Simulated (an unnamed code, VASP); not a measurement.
Two plane-wave programs on AlAs

The input INCAR:

```
PREC = Accurate ; ENCUT = 500
EDIFF = 1E-6 ; ISMEAR = 0
SIGMA = 0.02 ; LREAL = False
LASPH = True ; NELM = 120
ALGO = Normal ; ISIF = 2
LWAVE = False ; LCHARG = True
GGA = CA ; LELF = True
LVHAR = True ; NBANDS = 11
GGA_COMPAT = False
```

Contents of KPOINTS:

```
Automatic mesh
0
Gamma
  8 8 8
```

Contents of POSCAR:

```
AlAs
1.0
    0.0000000000      2.8143768889      2.8143768889
    2.8143768889      0.0000000000      2.8143768889
    2.8143768889      2.8143768889      0.0000000000
Al As
1 1
Direct
    0.0000000000      0.0000000000      0.0000000000
    0.2500000000      0.2500000000      0.2500000000
```

Input for the unnamed code:

```yaml
crystal:
  lattice:
    - [0.0, 2.8143768889, 2.8143768889]
    - [2.8143768889, 0.0, 2.8143768889]
    - [2.8143768889, 2.8143768889, 0.0]
  atoms:
    - { symbol: Al, position: [0.0, 0.0, 0.0] }
    - { symbol: As, position: [0.25, 0.25, 0.25] }
basis:
  ecutwfc: 420
kpoints:
  mp_grid: { grid: [8, 8, 8] }
  band_path:
    path:
      - [[0.0, 0.0, 0.0], [-0.5, -0.5, 0.0], [-0.375, -0.375, 0.25]]
      - [[-0.375, 0.0, 0.375], [0.0, 0.0, 0.0], [0.0, 0.0, 0.5], [-0.5, -0.25, 0.25], [-0.5, -0.5, 0.0]]
    npoints: 10
hamiltonian:
  xc: lda
  pseudopotentials: { kind: paw, paw: { folder: soft_1 } }
scf:
  occupations: { method: gaussian, width: 0.02 }
  n_extra_bands: 7
output:
  forces: true
  stress: true
  eigenvalues: true
```

Alike in both runs: task single point; functional LDA; k mesh 8 × 8 × 8; occupations gaussian, width 0.02 eV; no spin polarisation.

```csv
,VASP,unnamed code
version,VASP 6.6.1,unnamed code
potentials or method,"VASP PAW LDA potentials, release 64 (Al, As), cutoff 500 eV","scalar-relativistic, plane waves, PAW"
valence electrons in the cell,8,18
```

VASP gave:

| Quantity | Value |
| --- | --- |
| gap on the k mesh at the Fermi level (eV) | 1.31 |
| least direct gap on the mesh (eV) | 2.02 |
| pressure (GPa) | 0.4 |

**Question.** Estimate the unnamed code's values.

**Answer.** gap on the k mesh at the Fermi level (eV): 1.32; least direct gap on the mesh (eV): 1.98; pressure (GPa): 0.0.

LDA's correlation is that of Perdew and Zunger in VASP and of Perdew and Wang (1992) in the unnamed code. VASP's potentials hold 8 valence electrons a cell and the unnamed code's 18, so a difference there can come from the potentials and not from the codes.

Cost of the runs:

- unnamed code: 1.7 s of wall time on 2 threads of an AMD EPYC 7R13 (Zen 3), started by `dft run input.yaml --threads 2 --pin off --max-ram 32768MiB --backend cpu --events-out ev --progress --plain --runs-dir out`.

Each time is that of a single run on a host shared with other jobs, which can slow it. A time includes anything else that the run computed. The unnamed code was a development build. These times show the scale of the cost.
